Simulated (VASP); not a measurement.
Set up this calculation in VASP 6.6.1, as the native input.

```
Task                   : single point
Functional             : PBE
Potentials or basis    : VASP PAW PBE potentials, release 64 (Li_sv, Re)
Cutoff                 : 520 eV
k mesh                 : 6 × 6 × 6
Occupations            : gaussian, width 0.1 eV
Spin                   : no spin polarisation
Dipole correction      : no
Further INCAR settings : ALGO = Fast; EDIFF = 1e-07; NBANDS = 16
```

The structure of LiRe2 lies in POSCAR:

```
LiRe2
1.0
    4.2171126320      0.0000000000      0.0000000000
   -2.1085563160      3.6521266700      0.0000000000
    0.0000000000      0.0000000000      2.6807786504
Li Re
1 2
Direct
    0.0000000000      0.0000000000      0.0000000000
    0.3333333333      0.6666666667      0.5000000000
    0.6666666667      0.3333333333      0.5000000000
```

These files were run (other wordings do the same):

INCAR

```
SYSTEM = LiRe2
PREC = Accurate
ENCUT = 520
EDIFF = 1E-7
ISMEAR = 0
SIGMA = 0.1
LREAL = .False.
LASPH = .True.
NELM = 60
ALGO = Fast
ISIF = 2
LWAVE = .False.
LCHARG = .False.
GGA = PE
NBANDS = 16
```

KPOINTS

```
Automatic mesh
0
Gamma
  6 6 6
  0 0 0
```

Potentials or basis: VASP PAW PBE potentials, release 64 (Li_sv, Re).

The run is started by

```console
$ cat potpaw_PBE.64/Li_sv/POTCAR potpaw_PBE.64/Re/POTCAR > POTCAR
$ mpirun -np 1 vasp_std > vasp.out
```

It gave:

```yaml
Band_gap_on_the_k_mesh: zero (an odd number of electrons rules out a gap without spin polarisation)
```

Caveat: the k points lie up to 0.39 Å⁻¹ apart, too coarse for converged energies and pressures of a metal; spin-orbit coupling is left out, which moves the levels of the heavy elements.

It took 62 s on 1 thread of Intel Xeon 8481C, on a shared host, peak memory 0.16 GiB.
